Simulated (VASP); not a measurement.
**CdS: single point with PBE**

The system is CdS.

```xyz
2
Lattice="0.0000 2.9165 2.9165 2.9165 0.0000 2.9165 2.9165 2.9165 0.0000" Properties=species:S:1:pos:R:3 pbc="T T T"
Cd    0.0000    0.0000    0.0000
S     1.4583    1.4583    1.4583
```

```json
{
  "Program": "VASP 6.6.1",
  "Task": "single point",
  "Functional": "PBE",
  "Potentials or basis": "VASP PAW PBE potentials, release 64 (Cd, S)",
  "Cutoff": "500 eV",
  "k mesh": "4 × 4 × 4",
  "Occupations": "gaussian, width 0.01 eV",
  "Spin": "no spin polarisation"
}
```

| Property | Result |
| --- | --- |
| Pressure | 3.4 GPa |
| Band gap on the k mesh | 1.14 eV |

Levels at points of the mesh, in eV from the valence-band top:
```tsv
k point	band 5	band 6	band 7	band 8	band 9	band 10	band 11	band 12	band 13	band 14
(0.00, 0.00, 0.00)	-7.27	-7.27	0.00	0.00	0.00	1.14	6.53	6.53	6.53	11.43
(0.50, 0.00, 0.00)	-7.23	-6.89	-4.41	-0.75	-0.75	3.00	7.00	7.00	7.47	11.08
(0.50, 0.50, 0.00)	-7.18	-6.82	-3.96	-1.88	-1.88	3.54	4.34	9.23	10.77	10.77
```

Wall time 9.9 s on 1 thread of Intel Xeon 8481C, on a shared host, peak memory 0.16 GiB.

Caveat: the k points lie up to 0.47 Å⁻¹ apart.
